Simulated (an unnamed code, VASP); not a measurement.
Two plane-wave programs on WS2

Contents of INCAR:

```
PREC = Accurate
ENCUT = 520
EDIFF = 1E-7
ISMEAR = 0
SIGMA = 0.05
LREAL = F
LASPH = T
NELM = 60
ALGO = Normal
ISIF = 2
LWAVE = F
LCHARG = F
GGA = PE
IVDW = 12
NBANDS = 20
```

The input KPOINTS:

```
Automatic mesh
0
Gamma
  12 12 12
```

Contents of POSCAR:

```
WS2
1.0
    1.5470500000      0.8931897339      6.3294666667
   -1.5470500000      0.8931897339      6.3294666667
    0.0000000000     -1.7863794679      6.3294666667
W S
1 2
Direct
    0.9993440419      0.9993440419      0.9993440419
    0.7527816504      0.7527816504      0.7527816504
    0.5791743077      0.5791743077      0.5791743077
```

Input for the unnamed code:

```yaml
crystal:
  lattice:
    - [1.54705, 0.8931897339, 6.3294666667]
    - [-1.54705, 0.8931897339, 6.3294666667]
    - [0.0, -1.7863794679, 6.3294666667]
  atoms:
    - { symbol: W, position: [0.9993440419, 0.9993440419, 0.9993440419] }
    - { symbol: S, position: [0.7527816504, 0.7527816504, 0.7527816504] }
    - { symbol: S, position: [0.5791743077, 0.5791743077, 0.5791743077] }
basis:
  ecutwfc: 420
kpoints:
  mp_grid: { grid: [12, 12, 12] }
hamiltonian:
  xc: pbe
  pseudopotentials: { kind: paw, paw: { folder: soft_1 } }
  dispersion: d3bj
scf:
  occupations: { method: gaussian, width: 0.05 }
output:
  forces: true
  stress: true
  eigenvalues: true
```

Alike in both runs: task single point; functional PBE; dispersion D3(BJ); k mesh 12 × 12 × 12; occupations gaussian, width 0.05 eV; no spin polarisation.

|  | VASP | unnamed code |
| --- | --- | --- |
| version | VASP 6.6.1 | unnamed code |
| potentials or method | VASP PAW PBE potentials, release 64 (W_sv, S) | scalar-relativistic, plane waves, PAW |
| plane-wave cutoff (eV) | 520 | 420 |
| valence electrons in the cell | 26 | 26 |

The unnamed code gave:

| Quantity | Value |
| --- | --- |
| gap on the k mesh at the Fermi level (eV) | 1.13 |
| least direct gap on the mesh (eV) | 2.20 |
| pressure (GPa) | -1.7 |
| traceless stress, the component that is largest in VASP (GPa) | -8.81 |
| rms of the force components (eV/Å) | 0.440 |

Estimate VASP's values.

gap on the k mesh at the Fermi level (eV): 1.14; least direct gap on the mesh (eV): 2.20; pressure (GPa): -1.7; traceless stress, the component that is largest in VASP (GPa): -8.81; rms of the force components (eV/Å): 0.439.

Atom by atom the forces differ by 0.001 eV/Å (rms over components).

Spin-orbit coupling is off throughout.

Cost of the runs:

|  | unnamed code | VASP |
| --- | --- | --- |
| wall time | 18 s | not given |
| run on | 1 thread | 1 core |
| processor | Arm Neoverse V1 | AMD EPYC 9R45 (Zen 5) |
| launch command | `dft run input.yaml --threads 1 --pin off --max-ram 2048MiB --backend cpu --events-out ev --progress --plain --runs-dir out` | `mpirun -np 1 vasp_std > vasp.out` |

Each time is that of a single run on a host shared with other jobs, which can slow it. A run may also have computed things that aren't shown. The unnamed code was a development build.
